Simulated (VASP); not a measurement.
# Ni (Im-3m) in VASP: single point with LDA

Aim: the single point of Ni with LDA.

All numbers are computed with VASP 6.6.1; they aren't measurements. Logs are shortened: lines on timing, memory, paths and dates and some standing lists are left out, and cuts for length are marked.

### Step 1. The cell of the first run

The structure is cubic, space group Im-3m (No. 229). Conventional cell: a = 2.839 Å, b = 2.839 Å, c = 2.839 Å, α = 90.00°, β = 90.00°, γ = 90.00°. Ni (site symmetry m-3m) has 14 Ni at 2.46 to 2.84 Å within 3.2 Å.

This isn't the form of Ni at room conditions, which is fcc.

### Step 2. Single point, LDA, collinear spin, ferromagnetic start

File INCAR:

```
ALGO = Normal ; EDIFF = 1E-6
ENCUT = 690 ; GGA_COMPAT = F
ISIF = 2 ; ISMEAR = -1
ISPIN = 2 ; LASPH = T
LCHARG = T ; LELF = T
LMAXMIX = 4 ; LORBIT = 11
LREAL = F ; LVHAR = T
LWAVE = F ; MAGMOM = 2
NBANDS = 19 ; NELM = 200
PREC = Accurate ; SIGMA = 0.15
```

File KPOINTS:

```
k-points
0
Gamma
  14 14 14
```

File POSCAR:

```
Ni
1.0
   -1.4196767502      1.4196767502      1.4196767502
    1.4196767502     -1.4196767502      1.4196767502
    1.4196767502      1.4196767502     -1.4196767502
Ni
1
Direct
    0.0000000000      0.0000000000      0.0000000000
```

Potentials or basis: VASP PAW LDA potentials, release 64 (Ni_sv_GW).

Run with:

```console
$ cat potpaw_LDA.64/Ni_sv_GW/POTCAR > POTCAR
$ mpirun -np 1 vasp_std > vasp.out
```

OUTCAR:

```text
EDIFF = 1E-6
   ENCUT = 690
   ISIF = 2
   ISMEAR = -1
   ISPIN = 2
   LASPH = T
   LORBIT = 11
   LREAL = F
   NELM = 200
   PREC = Accurate

 ion  position               nearest neighbor table
   1  0.000  0.000  0.000-

  LATTYP: Found a body centered cubic cell.
 ALAT       =     2.8393535004

  Lattice vectors:

 A1 = (  -1.4196767502,   1.4196767502,   1.4196767502)
 A2 = (   1.4196767502,  -1.4196767502,   1.4196767502)
 A3 = (   1.4196767502,   1.4196767502,  -1.4196767502)

Analysis of symmetry for initial positions (statically):
=====================================================================
 Subroutine PRICEL returns:
 Original cell was already a primitive cell.

 Routine SETGRP: Setting up the symmetry group for a
 body centered cubic supercell.

 Subroutine GETGRP returns: Found 48 space group operations
 (whereof 48 operations were pure point group operations)
 out of a pool of 48 trial point group operations.

The static configuration has the point symmetry O_h .

Analysis of symmetry for dynamics (positions and initial velocities):
=====================================================================
 Subroutine PRICEL returns:
 Original cell was already a primitive cell.

 Routine SETGRP: Setting up the symmetry group for a
 body centered cubic supercell.

 Subroutine GETGRP returns: Found 48 space group operations
 (whereof 48 operations were pure point group operations)
 out of a pool of 48 trial point group operations.

The dynamic configuration has the point symmetry O_h .

Analysis of structural, dynamic, and magnetic symmetry:
=====================================================================
 Subroutine PRICEL returns:
 Original cell was already a primitive cell.

 Routine SETGRP: Setting up the symmetry group for a
 body centered cubic supercell.

 Subroutine GETGRP returns: Found 48 space group operations
 (whereof 48 operations were pure point group operations)
 out of a pool of 48 trial point group operations.

The overall configuration has the point symmetry O_h .

 Subroutine INISYM returns: Found 48 space group operations
 (whereof 48 operations are pure point group operations),
 and found     1 'primitive' translations

----------------------------------------------------------------------------------------

                                     Primitive cell

  volume of cell :      11.4453

  direct lattice vectors                    reciprocal lattice vectors
    -1.419676750  1.419676750  1.419676750     0.000000000  0.352192849  0.352192849
     1.419676750 -1.419676750  1.419676750     0.352192849  0.000000000  0.352192849
     1.419676750  1.419676750 -1.419676750     0.352192849  0.352192849  0.000000000

  length of vectors
     2.458952262  2.458952262  2.458952262     0.498075904  0.498075904  0.498075904

  position of ions in fractional coordinates (direct lattice)
     0.000000000  0.000000000  0.000000000

  ion indices of the primitive-cell ions
   primitive index   ion index
                 1           1

----------------------------------------------------------------------------------------

 KPOINTS: k-points

Automatic generation of k-mesh.
 Grid dimensions read from file:
 generate k-points for:   14   14   14

 Generating k-lattice:

  Cartesian coordinates                     Fractional coordinates (reciprocal lattice)
     0.000000000  0.025156632  0.025156632     0.071428571  0.000000000  0.000000000
     0.025156632  0.000000000  0.025156632     0.000000000  0.071428571  0.000000000
     0.025156632  0.025156632  0.000000000     0.000000000  0.000000000  0.071428571

  Length of vectors
     0.035576850  0.035576850  0.035576850

  Shift w.r.t. Gamma in fractional coordinates (k-lattice)
     0.000000000  0.000000000  0.000000000

 Subroutine IBZKPT returns following result:
 ===========================================

 Found    104 irreducible k-points:

 Following reciprocal coordinates:
            Coordinates               Weight
  0.000000  0.000000  0.000000      1.000000
  0.071429  0.000000  0.000000     12.000000
  0.142857  0.000000  0.000000     12.000000
  0.214286  0.000000  0.000000     12.000000
  0.285714  0.000000  0.000000     12.000000
  0.357143  0.000000  0.000000     12.000000
[... 16 lines left out ...]
  0.285714  0.285714  0.000000     24.000000
  0.357143  0.285714 -0.000000     24.000000
 [... further k-points ...]
   k-points           NKPTS =    104   k-points in BZ     NKDIM =    104   number of bands    NBANDS=     19
   number of dos      NEDOS =    301   number of ions     NIONS =      1
   total plane-waves  NPLWV =  13824
   dimension x,y,z NGX =    24 NGY =   24 NGZ =   24
   dimension x,y,z NGXF=    48 NGYF=   48 NGZF=   48
   ions per type =               1
   NGX,Y,Z   is equivalent  to a cutoff of  16.23, 16.23, 16.23 a.u.
   NGXF,Y,Z  is equivalent  to a cutoff of  32.45, 32.45, 32.45 a.u.
 SYSTEM =  unknown system
   PREC   = accura    normal or accurate (medium, high low for compatibility)
   ISTART =      0    job   : 0-new  1-cont  2-samecut
   ICHARG =      2    charge: 1-file 2-atom 10-const
   ISPIN  =      2    spin polarized calculation?
   LNONCOLLINEAR =      F non collinear calculations
   LSORBIT =      F    spin-orbit coupling
   LASPH  =      T    aspherical Exc in radial PAW
   ENCUT  =  690.0 eV  50.71 Ry    7.12 a.u.   5.27  5.27  5.27*2*pi/ulx,y,z
   NELM   =    200;   NELMIN=  2; NELMDL= -5     # of ELM steps
   EDIFF  = 0.1E-05   stopping-criterion for ELM
   LREAL  =      F    real-space projection
   EDIFFG = 0.1E-04   stopping-criterion for IOM
   NSW    =      0    number of steps for IOM
   IBRION =     -1    ionic relax: 0-MD 1-quasi-New 2-CG
   NFREE  =      0    steps in history (QN), initial steepest desc. (CG)
   ISIF   =      2    stress and relaxation
   ISYM   =      2    0-nonsym 1-usesym 2-fastsym
   POTIM  = 0.5000    time-step for ionic-motion
   TEBEG  =    0.0;   TEEND  =   0.0 temperature during run
   PSTRESS=    0.0 pullay stress
   NELECT =      18.0000    total number of electrons
   NUPDOWN=      -1.0000    fix difference up-down
   EMIN   =  10.00;   EMAX   =-10.00  energy-range for DOS
   EFERMI =   0.00;   METHOD = LEGACY
   ISMEAR =    -1;   SIGMA  =   0.15  broadening in eV -4-tet -1-fermi 0-gaus
   EFERMI_NEDOS =   21; number of points for ismear=-14 and -15
   IALGO  =     38    algorithm
   IMIX   =      4    mixing-type and parameters
     AMIX     =   0.40;   BMIX     =  1.00
     AMIX_MAG =   1.60;   BMIX_MAG =  1.00
  volume/ion in A,a.u.               =      11.45        77.24
  Fermi-wavevector in a.u.,A,eV,Ry     =   1.903807  3.597673 49.314047  3.624480
  Thomas-Fermi vector in A             =   2.942154
   LORBIT       =     11    0 simple, 1 ext, 2 COOP (PROOUT), +10 PAW based schemes
   GGA     = CA    functional components
   LHFCALC =     F    Hartree Fock is set to
   AEXX    =    0.0000 exact exchange contribution
   IVDW    =     0    specifies the selected vdW correction
   LEPSILON=     F    determine dielectric tensor
   LRPA    =     F    only Hartree local field effects (RPA)
 spin polarized calculation
  energy-cutoff  :      690.00
  volume of cell :       11.45
 maximum number of plane-waves:       484
 NGX is ok and might be reduce to    24

 number of electron      17.9999994 magnetization       0.3797494

 Free energy of the ion-electron system (eV)
  ---------------------------------------------------
  ext. energy  EPLUGINS =         0.00000000
  ---------------------------------------------------
  free energy    TOTEN  =        -7.32493504 eV

  energy without entropy =       -7.17412273  energy(sigma->0) =       -7.24952888

 E-fermi :   6.7260     XC(G=0): -13.9872

 val. band max:        6.7234459405   @ k =  -0.4286   0.4286   0.4286
 cond. band min:       6.7270501030   @ k =   0.1429   0.1429   0.0714
 fundamental gap:      0.0036041626
 Fermi energy:         6.7259648579

 spin component 1

 k-point     1 :       0.0000    0.0000    0.0000
  band No.  band energies     occupation
      1     -95.3722      1.00000
      2     -56.2529      1.00000
      3     -56.2529      1.00000
      4     -56.2529      1.00000
      5      -1.9179      1.00000
      6       4.6538      1.00000
[... 11 lines left out ...]
     18      37.5241      0.00000
     19      38.0890      0.00000

 k-point     2 :       0.0714    0.0000    0.0000
  band No.  band energies     occupation
      1     -95.3707      1.00000
      2     -56.2627      1.00000
      3     -56.2563      1.00000
      4     -56.2529      1.00000
      5      -1.7143      1.00000
      6       4.6085      1.00000
[... 11 lines left out ...]
     18      38.8213      0.00000
     19      39.8524      0.00000

 k-point     3 :       0.1429    0.0000    0.0000
  band No.  band energies     occupation
      1     -95.3668      1.00000
      2     -56.2902      1.00000
      3     -56.2660      1.00000
      4     -56.2529      1.00000
      5      -1.1179      1.00000
      6       4.4830      1.00000
[... 11 lines left out ...]
     18      40.6815      0.00000
     19      42.8926      0.00000

 k-point     4 :       0.2143    0.0000    0.0000
  band No.  band energies     occupation
      1     -95.3606      1.00000
      2     -56.3292      1.00000
      3     -56.2797      1.00000
      4     -56.2528      1.00000
      5      -0.1832      1.00000
      6       4.3050      1.00000
[... 407 lines left out ...]
     18      50.0230      0.00000
     19      51.5101      0.00000

 k-point    23 :       0.2857    0.2857    0.0000
  band No.  band energies     occupation
      1     -95.3390      1.00000
      2     -56.4097      1.00000
      3     -56.3582      1.00000
      4     -56.2763      1.00000
      5       3.3311      1.00000
      6       3.8594      1.00000
[... 11 lines left out ...]
     18      46.1345      0.00000
     19      52.8324      0.00000

 k-point    24 :       0.3571    0.2857   -0.0000
  band No.  band energies     occupation
      1     -95.3381      1.00000
      2     -56.4021      1.00000
      3     -56.3726      1.00000
      4     -56.2774      1.00000
      5       3.4201      1.00000
      6       3.9114      1.00000
[... 11 lines left out ...]
     18      49.8069      0.00000
     19      50.1291      0.00000

 [... further k-points ...]

 spin component 2

 k-point     1 :       0.0000    0.0000    0.0000
  band No.  band energies     occupation
      1     -94.9194      1.00000
      2     -55.8131      1.00000
      3     -55.8131      1.00000
      4     -55.8131      1.00000
      5      -1.8884      1.00000
      6       5.0267      0.99999
[... 11 lines left out ...]
     18      37.6579      0.00000
     19      38.2216      0.00000

 k-point     2 :       0.0714    0.0000    0.0000
  band No.  band energies     occupation
      1     -94.9179      1.00000
      2     -55.8230      1.00000
      3     -55.8166      1.00000
      4     -55.8130      1.00000
      5      -1.6846      1.00000
      6       4.9797      0.99999
[... 11 lines left out ...]
     18      38.9352      0.00000
     19      39.9346      0.00000

 k-point     3 :       0.1429    0.0000    0.0000
  band No.  band energies     occupation
      1     -94.9139      1.00000
      2     -55.8511      1.00000
      3     -55.8264      1.00000
      4     -55.8131      1.00000
      5      -1.0871      1.00000
      6       4.8494      1.00000
[... 11 lines left out ...]
     18      40.7660      0.00000
     19      42.9725      0.00000

 k-point     4 :       0.2143    0.0000    0.0000
  band No.  band energies     occupation
      1     -94.9076      1.00000
      2     -55.8908      1.00000
      3     -55.8403      1.00000
      4     -55.8130      1.00000
      5      -0.1474      1.00000
      6       4.6648      1.00000
[... 407 lines left out ...]
     18      50.0667      0.00000
     19      51.5568      0.00000

 k-point    23 :       0.2857    0.2857    0.0000
  band No.  band energies     occupation
      1     -94.8857      1.00000
      2     -55.9727      1.00000
      3     -55.9202      1.00000
      4     -55.8369      1.00000
      5       3.6012      1.00000
      6       4.1455      1.00000
[... 11 lines left out ...]
     18      46.2009      0.00000
     19      52.8714      0.00000

 k-point    24 :       0.3571    0.2857   -0.0000
  band No.  band energies     occupation
      1     -94.8847      1.00000
      2     -55.9650      1.00000
      3     -55.9350      1.00000
      4     -55.8380      1.00000
      5       3.7137      1.00000
      6       4.2007      1.00000
[... 11 lines left out ...]
     18      49.8622      0.00000
     19      50.1869      0.00000

 [... further k-points ...]

------------------------ aborting loop because EDIFF is reached ----------------------------------------

  FORCE on cell =-STRESS in cart. coord.  units (eV):
  Direction    XX          YY          ZZ          XY          YZ          ZX
  --------------------------------------------------------------------------------------
  -------------------------------------------------------------------------------------
  Total       -1.6164388     -1.6164388     -1.6164388      0.0000000     -0.0000000      0.0000000
  in kB     -226.2775448   -226.2775448   -226.2775448      0.0000000     -0.0000000      0.0000000
  external PRESSURE =    -226.2775448 kB  Pullay stress =       0.0000000 kB

 VOLUME and BASIS-vectors are now :
 -----------------------------------------------------------------------------
  energy-cutoff  :      690.00
  volume of cell :       11.45
      direct lattice vectors                 reciprocal lattice vectors
    -1.419676750  1.419676750  1.419676750     0.000000000  0.352192849  0.352192849
     1.419676750 -1.419676750  1.419676750     0.352192849  0.000000000  0.352192849
     1.419676750  1.419676750 -1.419676750     0.352192849  0.352192849  0.000000000

 POSITION                                       TOTAL-FORCE (eV/Angst)
 -----------------------------------------------------------------------------------
      0.00000      0.00000      0.00000        -0.000000      0.000000      0.000000
 -----------------------------------------------------------------------------------
    total drift:                                0.000000      0.000000     -0.000000

  FREE ENERGIE OF THE ION-ELECTRON SYSTEM (eV)
  ---------------------------------------------------
  free  energy   TOTEN  =        -7.3249350393 eV

  energy  without entropy=       -7.1741227295  energy(sigma->0) =       -7.24952888

 total charge

# of ion       s       p       d       f       tot
--------------------------------------------------
    1        2.229   6.259   7.821   0.004  16.314

 magnetization (x)

# of ion       s       p       d       f       tot
--------------------------------------------------
    1       -0.000  -0.005   0.398  -0.000   0.392
```

Wall time 84 s (1 thread of Intel Xeon Platinum 8375C at 2.90GHz (Ice Lake), shared host); peak memory 0.19 GiB.

What came out:

- Free energy: -7.3249 eV
- Pressure: -22.6 GPa
- Net moment: 0.38 μB per cell
- Site moments: Ni +0.39 μB
- Valence electrons inside the program's atomic spheres: Ni 16.31

Levels at points of the mesh, in eV from the Fermi level:
Spin up:
```tsv
k point	band 7	band 8	band 9	band 10	band 11	band 12
(0.00, 0.00, 0.00)	-2.07	-2.07	-0.80	-0.80	25.74	25.74
(0.50, 0.00, 0.00)	-0.86	-0.66	0.06	0.27	6.11	18.51
(0.50, 0.50, 0.50)	-0.15	-0.15	-0.15	9.34	9.34	9.34
```
Spin down:
| k point | band 6 | band 7 | band 8 | band 9 | band 10 | band 11 | band 12 | band 13 |
| --- | --- | --- | --- | --- | --- | --- | --- | --- |
| (0.00, 0.00, 0.00) | -1.70 | -1.70 | -1.70 | -0.43 | -0.43 | 25.73 | 25.73 | 25.73 |
| (0.50, 0.00, 0.00) | -2.60 | -0.48 | -0.28 | 0.30 | 0.49 | 6.33 | 18.53 | 19.16 |
| (0.50, 0.50, 0.50) | -3.64 | 0.27 | 0.27 | 0.27 | 9.39 | 9.39 | 9.39 | 15.34 |

Caveat: the cell stands under tension.
